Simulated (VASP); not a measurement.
A run of VASP 6.6.1:

INCAR

```
  PREC = Accurate
  ENCUT = 520
  EDIFF = 1E-7
  ISMEAR = 0
  SIGMA = 0.15
  LREAL = F
  LASPH = T
  NELM = 60
  ALGO = Normal
  ISIF = 2
  LWAVE = F
  LCHARG = F
  GGA = PS
  NBANDS = 38
```

File KPOINTS:

```
Automatic mesh
0
Gamma
  10 10 10
```

File POSCAR:

```
SiNi
1.0
    4.4679769961      0.0000000000      0.0000000000
    0.0000000000      4.4679769961      0.0000000000
    0.0000000000      0.0000000000      4.4679769961
Si Ni
4 4
Direct
    0.8206206056      0.8206206056      0.8206206056
    0.6535354713      0.1535354713      0.3464645287
    0.3464645287      0.6535354713      0.1535354713
    0.1535354713      0.3464645287      0.6535354713
    0.1489904887      0.1489904887      0.1489904887
    0.3510095113      0.8510095113      0.6489904887
    0.6489904887      0.3510095113      0.8510095113
    0.8510095113      0.6489904887      0.3510095113
```

Potentials or basis: VASP PAW PBE potentials, release 64 (Si, Ni).

The run is started by

```sh
$ cat potpaw_PBE.64/Si/POTCAR potpaw_PBE.64/Ni/POTCAR > POTCAR
$ mpirun -np 1 vasp_std > vasp.out
```

Hardware: 1 thread of Intel Xeon 8259CL, on a shared host.

Problem. Estimate the wall time of this run.

Solution. It took 20 min on 1 thread of Intel Xeon 8259CL (shared host), peak memory 0.53 GiB. Counts: scf iterations 17, k points 172.
